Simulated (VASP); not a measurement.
Input of a VASP 6.6.1 run:

Contents of INCAR:

```
SYSTEM = AlGaN2
PREC = Accurate
ENCUT = 600
EDIFF = 1E-6
ISMEAR = 0
SIGMA = 0.1
LREAL = .FALSE.
LASPH = .TRUE.
NELM = 120
ALGO = Normal
ISIF = 2
LWAVE = .FALSE.
LCHARG = .FALSE.
NBANDS = 36
GGA_COMPAT = .FALSE.
```

File KPOINTS:

```
regular mesh
0
G
  6 6 6
  0 0 0
```

POSCAR

```
AlGaN2
1.0
   -3.1234181003      0.0000000000      0.0000000000
    0.0000000000      5.3975923575      0.0032074770
    1.5617090502     -2.7017842178     -5.0505211811
Al Ga N
2 2 4
Direct
    0.0018282917      0.3339534573      0.0036565835
    0.7496588036      0.4157298642      0.4993176071
    0.4990757109      0.8323478214     -0.0018485781
    0.2511941426      0.9193271420      0.5023882852
    0.8146894175      0.1545209935      0.6293788350
    0.3073435561      0.6344041337      0.6146871123
    0.5620036118      0.2338817294      0.1240072237
    0.0602064657      0.7218348585      0.1204129313
```

Potentials or basis: VASP PAW LDA potentials, release 64 (Al, Ga_d, N).

The run is started by

```sh
$ cat potpaw_LDA.64/Al/POTCAR potpaw_LDA.64/Ga_d/POTCAR potpaw_LDA.64/N/POTCAR > POTCAR
$ mpirun -np 1 vasp_std > vasp.out
```

Q: Predict the pressure.

A: 0.7 GPa.

Q: Estimate the largest force.

A: 0.049 eV/Å.

Stress tensor (GPa, compression positive):
```
 0.59  0.00  0.00
 0.00  0.67 -0.05
 0.00 -0.05  0.80
```

The LDA single point behind this (8 atoms in its input) needed 6.4 min (wall time) on one MPI rank of virtual AMD Turin. The host was shared with other jobs, which can slow a run.
